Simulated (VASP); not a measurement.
**CdS: single point with LDA**

Crystal: CdS.

```xyz
2
Lattice="0.0000 2.9165 2.9165 2.9165 0.0000 2.9165 2.9165 2.9165 0.0000" Properties=species:S:1:pos:R:3 pbc="T T T"
Cd    0.0000    0.0000    0.0000
S     1.4583    1.4583    1.4583
```

```
Program             : VASP 6.6.1
Task                : single point
Functional          : LDA
Potentials or basis : VASP PAW LDA potentials, release 64 (Cd, S)
Cutoff              : 500 eV
k mesh              : 6 × 6 × 6
Occupations         : gaussian, width 0.1 eV
Spin                : no spin polarisation
```

```json
{
 "Pressure": "-2.0 GPa",
 "Band gap on the k mesh": "0.89 eV"
}
```

Levels at points of the mesh, in eV from the valence-band top:
| k point | band 7 | band 8 | band 9 | band 10 | band 11 | band 12 |
| --- | --- | --- | --- | --- | --- | --- |
| (0.00, 0.00, 0.00) | 0.00 | 0.00 | 0.00 | 0.89 | 6.36 | 6.36 |
| (0.50, 0.00, 0.00) | -4.52 | -0.77 | -0.77 | 2.78 | 6.84 | 6.84 |
| (0.50, 0.50, 0.00) | -4.06 | -1.92 | -1.92 | 3.31 | 4.17 | 8.95 |

It took 11 s on 1 thread of Intel Xeon 8481C, with other jobs on the host, peak memory 0.15 GiB.

Expect the measured gap to be larger: semilocal functionals such as LDA lack the derivative discontinuity.
